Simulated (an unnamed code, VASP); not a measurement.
## One calculation of MnSb, two programs

The input INCAR:

```
SYSTEM = MnSb
ALGO = Normal
EDIFF = 1E-6
ENCUT = 520
GGA = PE
GGA_COMPAT = .FALSE.
ISIF = 2
ISMEAR = -1
LASPH = .TRUE.
LCHARG = .FALSE.
LMAXMIX = 4
LORBIT = 11
LORBMOM = .TRUE.
LREAL = .FALSE.
LSORBIT = .TRUE.
LWAVE = .FALSE.
MAGMOM = 0 0 4 0 0 0
NBANDS = 30
NELM = 150
PREC = Accurate
SIGMA = 0.03
```

The input KPOINTS:

```
k-points
0
G
  11 11 11
  0 0 0
```

The input POSCAR:

```
MnSb
1.0
    0.0000000000      2.7858175484      2.7858175484
    2.7858175484      0.0000000000      2.7858175484
    2.7858175484      2.7858175484      0.0000000000
Mn Sb
1 1
Direct
    0.0000000000      0.0000000000      0.0000000000
    0.5000000000      0.5000000000      0.5000000000
```

Input for the unnamed code:

```yaml
crystal:
  lattice:
    - [0.0, 2.7858175484, 2.7858175484]
    - [2.7858175484, 0.0, 2.7858175484]
    - [2.7858175484, 2.7858175484, 0.0]
  atoms:
    - { symbol: Mn, position: [0.0, 0.0, 0.0], spin: 4.0 }
    - { symbol: Sb, position: [0.5, 0.5, 0.5] }
magnetization:
  noncollinear: true
  spin_orbit: true
kpoints:
  mp_grid: { grid: [11, 11, 11] }
  band_path:
    path:
      - [0.0, 0.0, 0.0]
      - [0.5, 0.0, 0.5]
      - [0.625, 0.25, 0.625]
      - [0.375, 0.375, 0.75]
      - [0.0, 0.0, 0.0]
      - [0.5, 0.5, 0.5]
      - [0.5, 0.25, 0.75]
      - [0.5, 0.0, 0.5]
    npoints: 5
scf:
  occupations: { method: fermi_dirac, width: 0.03 }
hamiltonian:
  xc: pbe
  pseudopotentials: { kind: all_electron, lapw: { basis_error: 0.001 } }
output:
  forces: true
  stress: true
  eigenvalues: true
```

Alike in both runs: task single point; functional PBE; k mesh 11 × 11 × 11; occupations fermi-dirac, width 0.03 eV; non-collinear spin, spin-orbit coupling.

```csv
,VASP,unnamed code
version,VASP 6.6.1,unnamed code
potentials or method,"VASP PAW PBE potentials, release 64 (Mn_pv, Sb), cutoff 520 eV",all-electron LAPW
```

The unnamed code gave:

- pressure (GPa): 0.1
- net moment per atom (μB): 1.90

Q: Which values does VASP return?

A: Pressure (GPa): 0.1; net moment per atom (μB): 1.89.

The unnamed code ran all-electron here, and VASP with PAW potentials. The unnamed code's warnings: stability check not made.
